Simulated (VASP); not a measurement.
# Ti (I4/mmm) in VASP: notebook, part 2 of 2

VASP 6.6.1. Earlier steps stand in the parts before.

### Step 4. Electric field gradients, PBEsol (zz strain of +1 %)

Contents of INCAR:

```
PREC = Accurate ; ENCUT = 400
EDIFF = 1E-8 ; ISMEAR = -1
SIGMA = 0.08 ; LREAL = F
LASPH = T ; NELM = 120
ALGO = Normal ; ISIF = 2
LWAVE = F ; LCHARG = F
GGA = PS ; LEFG = T
NBANDS = 12 ; GGA_COMPAT = F
```

Contents of KPOINTS:

```
Automatic mesh
0
Gamma
  17 17 17
```

Contents of POSCAR:

```
Ti
1.0
   -1.6410000000      1.6410000000      1.6574100000
    1.6410000000     -1.6410000000      1.6574100000
    1.6410000000      1.6410000000     -1.6574100000
Ti
1
Direct
    0.0000000000      0.0000000000      0.0000000000
```

Potentials or basis: VASP PAW PBE potentials, release 64 (Ti_sv).

On the command line:

```bash
$ cat potpaw_PBE.64/Ti_sv/POTCAR > POTCAR
$ mpirun -np 1 vasp_std > vasp.out
```

OUTCAR:

```text
PREC = Accurate
   ENCUT = 400
   EDIFF = 1E-8
   ISMEAR = -1
   LREAL = F
   LASPH = T
   NELM = 120
   ISIF = 2
   GGA = PS

 ion  position               nearest neighbor table
   1  0.000  0.000  0.000-

  LATTYP: Found a body centered tetragonal cell.
 ALAT       =     3.2820000000
 C/A-ratio  =     1.0100000000

  Lattice vectors:

 A1 = (  -1.6410000000,   1.6410000000,   1.6574100000)
 A2 = (   1.6410000000,  -1.6410000000,   1.6574100000)
 A3 = (   1.6410000000,   1.6410000000,  -1.6574100000)

[... 563 lines left out ...]
    total drift:                                0.000000     -0.000000      0.000000

  FREE ENERGIE OF THE ION-ELECTRON SYSTEM (eV)
  ---------------------------------------------------
  free  energy   TOTEN  =        -8.2207426690 eV

  energy  without entropy=       -8.1696527499  energy(sigma->0) =       -8.19519771

 Electric field gradients (V/A^2)
---------------------------------------------------------------------
 ion       V_xx      V_yy      V_zz      V_xy      V_xz      V_yz
---------------------------------------------------------------------
   1      -0.007    -0.007     0.014    -0.001    -0.001    -0.001
---------------------------------------------------------------------

 Electric field gradients after diagonalization (V/A^2)
 (convention: |V_zz| > |V_xx| > |V_yy|)
----------------------------------------------------------------------
 ion       V_xx      V_yy      V_zz     asymmetry (V_yy - V_xx)/ V_zz
----------------------------------------------------------------------
   1      -0.009    -0.006     0.014       0.201
----------------------------------------------------------------------

           NMR quadrupolar parameters

 Cq : quadrupolar parameter    Cq=e*Q*V_zz/h
 eta: asymmetry parameters     (V_yy - V_xx)/ V_zz
 Q  : nuclear electric quadrupole moment in mb (millibarn)
----------------------------------------------------------------------
 ion       Cq(MHz)       eta       Q (mb)
----------------------------------------------------------------------
   1       0.000       0.201       1.000
----------------------------------------------------------------------
```

stdout:

```text
POSCAR found type information on POSCAR Ti
 POSCAR found :  1 types and       1 ions
 scaLAPACK will be used
 -----------------------------------------------------------------------------
|                                                                             |
|                                                                             |
|     You enforced a specific xc type in the INCAR file but a different       |
|     I HOPE YOU KNOW WHAT YOU ARE DOING!                                     |
|                                                                             |
 -----------------------------------------------------------------------------

 LDA part: xc-table for (Slater+PW92), standard interpolation
 POSCAR, INCAR and KPOINTS ok, starting setup
 FFT: planning ... GRIDC
 FFT: planning ... GRID_SOFT
 FFT: planning ... GRID
 WAVECAR not read
 entering main loop
ion   1
```

It took 2 min on 1 thread of Intel Xeon 8481C, shared host; peak memory 0.17 GiB.

What came out:

- Free energy: -8.2207 eV
- Pressure: -8.2 GPa
- Band gap on the k mesh: zero (bands 6 and 7 overlap by 1.58 eV)
- Largest electric field gradient by atom: under 0.05 V/Å² on every atom

Caveat: the cell differs from its parent crystal (zz strain of +1 %); the cell stands under tension; the PAW data sets were made with another functional, which shifts forces and pressure a little.

### Step 5. Electric field gradients, PBEsol (zz strain of -1 %)

Contents of INCAR:

```
SYSTEM = Ti
ALGO = Normal
EDIFF = 1E-8
ENCUT = 400
GGA = PS
GGA_COMPAT = .False.
ISIF = 2
ISMEAR = -1
LASPH = .True.
LCHARG = .False.
LEFG = .True.
LREAL = .False.
LWAVE = .False.
NBANDS = 12
NELM = 120
PREC = Accurate
SIGMA = 0.08
```

Contents of KPOINTS:

```
k-points
0
Gamma
  17 17 17
  0 0 0
```

Contents of POSCAR:

```
Ti
1.0
   -1.6410000000      1.6410000000      1.6245900000
    1.6410000000     -1.6410000000      1.6245900000
    1.6410000000      1.6410000000     -1.6245900000
Ti
1
Direct
    0.0000000000      0.0000000000      0.0000000000
```

Potentials or basis: VASP PAW PBE potentials, release 64 (Ti_sv).

On the command line:

```bash
$ cat potpaw_PBE.64/Ti_sv/POTCAR > POTCAR
$ mpirun -np 1 vasp_std > vasp.out
```

OUTCAR:

```text
SYSTEM = Ti
   EDIFF = 1E-8
   ENCUT = 400
   GGA = PS
   ISIF = 2
   ISMEAR = -1
   LASPH = .True.
   LREAL = .False.
   NELM = 120
   PREC = Accurate

 ion  position               nearest neighbor table
   1  0.000  0.000  0.000-

  LATTYP: Found a body centered tetragonal cell.
 ALAT       =     3.2820000000
 C/A-ratio  =     0.9900000000

  Lattice vectors:

 A1 = (  -1.6410000000,   1.6410000000,   1.6245900000)
 A2 = (   1.6410000000,  -1.6410000000,   1.6245900000)
 A3 = (   1.6410000000,   1.6410000000,  -1.6245900000)

Analysis of symmetry for initial positions (statically):
=====================================================================
 Subroutine PRICEL returns:
 Original cell was already a primitive cell.

 Routine SETGRP: Setting up the symmetry group for a
 body centered tetragonal supercell.

 Subroutine GETGRP returns: Found 16 space group operations
 (whereof 16 operations were pure point group operations)
[... 539 lines left out ...]

 VOLUME and BASIS-vectors are now :
 -----------------------------------------------------------------------------
  energy-cutoff  :      400.00
  volume of cell :       17.50
      direct lattice vectors                 reciprocal lattice vectors
    -1.641000000  1.641000000  1.624590000     0.000000000  0.304692261  0.307769960
     1.641000000 -1.641000000  1.624590000     0.304692261  0.000000000  0.307769960
     1.641000000  1.641000000 -1.624590000     0.304692261  0.304692261  0.000000000

 POSITION                                       TOTAL-FORCE (eV/Angst)
 -----------------------------------------------------------------------------------
      0.00000      0.00000      0.00000         0.000000      0.000000     -0.000000
 -----------------------------------------------------------------------------------
    total drift:                                0.000000      0.000000      0.000000

  FREE ENERGIE OF THE ION-ELECTRON SYSTEM (eV)
  ---------------------------------------------------
  free  energy   TOTEN  =        -8.2350584934 eV

  energy  without entropy=       -8.1853936420  energy(sigma->0) =       -8.21022607

 Electric field gradients (V/A^2)
---------------------------------------------------------------------
 ion       V_xx      V_yy      V_zz      V_xy      V_xz      V_yz
---------------------------------------------------------------------
   1      -0.033    -0.033     0.067     0.003     0.003     0.003
---------------------------------------------------------------------

 Electric field gradients after diagonalization (V/A^2)
 (convention: |V_zz| > |V_xx| > |V_yy|)
----------------------------------------------------------------------
 ion       V_xx      V_yy      V_zz     asymmetry (V_yy - V_xx)/ V_zz
----------------------------------------------------------------------
   1      -0.037    -0.030     0.067       0.093
----------------------------------------------------------------------

           NMR quadrupolar parameters

 Cq : quadrupolar parameter    Cq=e*Q*V_zz/h
 eta: asymmetry parameters     (V_yy - V_xx)/ V_zz
 Q  : nuclear electric quadrupole moment in mb (millibarn)
----------------------------------------------------------------------
 ion       Cq(MHz)       eta       Q (mb)
----------------------------------------------------------------------
   1       0.000       0.093       1.000
----------------------------------------------------------------------
```

OSZICAR:

```text
N       E                     dE             d eps       ncg     rms          rms(c)
DAV:   1     0.760392485725E+02    0.76039E+02   -0.56487E+03  9792   0.101E+03
DAV:   2    -0.591611158298E+01   -0.81955E+02   -0.79871E+02  9972   0.268E+02
DAV:   3    -0.935758232584E+01   -0.34415E+01   -0.34083E+01 13024   0.584E+01
DAV:   4    -0.943193438215E+01   -0.74352E-01   -0.74308E-01 10744   0.765E+00
DAV:   5    -0.943401885021E+01   -0.20845E-02   -0.20844E-02 11420   0.107E+00    0.860E+00
DAV:   6    -0.823666338021E+01    0.11974E+01   -0.28140E+00 10536   0.235E+01    0.205E+00
DAV:   7    -0.822856250032E+01    0.81009E-02   -0.72534E-02 11412   0.275E+00    0.124E+00
DAV:   8    -0.823475639559E+01   -0.61939E-02   -0.31756E-02 10176   0.216E+00    0.108E-01
DAV:   9    -0.823504426696E+01   -0.28787E-03   -0.16639E-03 11740   0.407E-01    0.619E-02
DAV:  10    -0.823506542414E+01   -0.21157E-04   -0.22275E-04 10328   0.160E-01    0.186E-02
DAV:  11    -0.823505847577E+01    0.69484E-05   -0.29033E-05 10476   0.821E-02    0.805E-03
DAV:  12    -0.823505841246E+01    0.63311E-07   -0.16954E-06 12616   0.135E-02    0.541E-04
DAV:  13    -0.823505857260E+01   -0.16014E-06   -0.11655E-07 11760   0.315E-03    0.153E-03
DAV:  14    -0.823505849807E+01    0.74530E-07   -0.46796E-08 10144   0.300E-03    0.749E-05
DAV:  15    -0.823505849339E+01    0.46887E-08   -0.61553E-10  5220   0.281E-04
   1 F= -.82350585E+01 E0= -.82102261E+01  d E =-.496649E-01
```

Wall time 31 s (1 thread of Intel Xeon (Emerald Rapids), shared host); peak memory 0.16 GiB.

Results:

- Free energy: -8.2351 eV
- Pressure: -6.4 GPa
- Band gap on the k mesh: zero (bands 6 and 7 overlap by 1.59 eV)
- Largest electric field gradient by atom: Ti +0.07 V/Å²

Caveat: the cell differs from its parent crystal (zz strain of -1 %); the cell stands under tension; without QUAD_EFG the Cq values of the log hold for a quadrupole moment of 1 mb, not for the nuclei; the PAW data sets were made with another functional, which shifts forces and pressure a little.

### Step 6. The runs side by side

| cell | gap on the mesh (eV) | pressure (GPa) |
| --- | --- | --- |
| a = 2.861 Å, angles 109.2, 109.2, 110.0°, 1 atom | none | -9.0 |
| a = 2.833 Å, angles 109.2, 109.2, 110.0°, 1 atom | none | -6.4 |
| a = 2.852 Å, angles 109.7, 109.7, 108.9°, 1 atom | none | -8.2 |

Alike in all rows: task electric field gradients; level PBEsol; potentials or basis VASP PAW PBE potentials, release 64 (Ti_sv); no spin polarisation; k mesh 17 × 17 × 17; cutoff (eV) 400; smearing fermi-dirac 0.08 eV.

Caveats: the cell stands under tension; the PAW data sets were made with another functional, which shifts forces and pressure a little.

Absolute energies hang on the potentials; compare differences alone.
